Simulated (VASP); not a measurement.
Wanted: the native input for a VASP 6.6.1 run.

- Task: single point
- Functional: PBEsol
- Potentials or basis: VASP PAW PBE potentials, release 64 (Si, N)
- Cutoff: 600 eV
- k mesh: 4 × 4 × 4
- Occupations: gaussian, width 0.02 eV
- Spin: no spin polarisation
- Dipole correction: no
- Further INCAR settings: ALGO = Normal; EDIFF = 1e-06; NBANDS = 45

The structure of Si3N4 lies in POSCAR:

```
Si3N4
1.0
    0.0000000000      3.8716277295      3.8716277295
    3.8716277295      0.0000000000      3.8716277295
    3.8716277295      3.8716277295      0.0000000000
Si N
6 8
Direct
    0.6250000000      0.6250000000      0.1250000000
    0.6250000000      0.1250000000      0.6250000000
    0.1250000000      0.6250000000      0.6250000000
    0.6250000000      0.6250000000      0.6250000000
    0.2500000000      0.2500000000      0.2500000000
    0.0000000000      0.0000000000      0.0000000000
    0.8675487573      0.8675487573      0.8675487573
    0.8526462718      0.3824512427      0.3824512427
    0.3824512427      0.3824512427      0.8526462718
    0.3824512427      0.8526462718      0.3824512427
    0.8675487573      0.8675487573      0.3973537282
    0.8675487573      0.3973537282      0.8675487573
    0.3824512427      0.3824512427      0.3824512427
    0.3973537282      0.8675487573      0.8675487573
```

The input as run:

INCAR

```
SYSTEM = Si3N4
ALGO = Normal
EDIFF = 1E-6
ENCUT = 600
GGA = PS
GGA_COMPAT = .False.
ISIF = 2
ISMEAR = 0
LASPH = .True.
LCHARG = .False.
LREAL = .False.
LWAVE = .False.
NBANDS = 45
NELM = 120
PREC = Accurate
SIGMA = 0.02
```

KPOINTS

```
k-points
0
Gamma
  4 4 4
  0 0 0
```

Potentials or basis: VASP PAW PBE potentials, release 64 (Si, N).

The run is started by

```console
$ cat potpaw_PBE.64/Si/POTCAR potpaw_PBE.64/N/POTCAR > POTCAR
$ mpirun -np 1 vasp_std > vasp.out
```

Results of the run:

```
Pressure               : 0.2 GPa
Largest force          : 0.009 eV/Å
Band gap on the k mesh : 3.31 eV
```

Caveat: the PAW data sets were made with another functional, which shifts forces and pressure a little.

Wall time 110 s on 1 thread of AMD EPYC (Zen 3), on a shared host, peak memory 0.28 GiB.
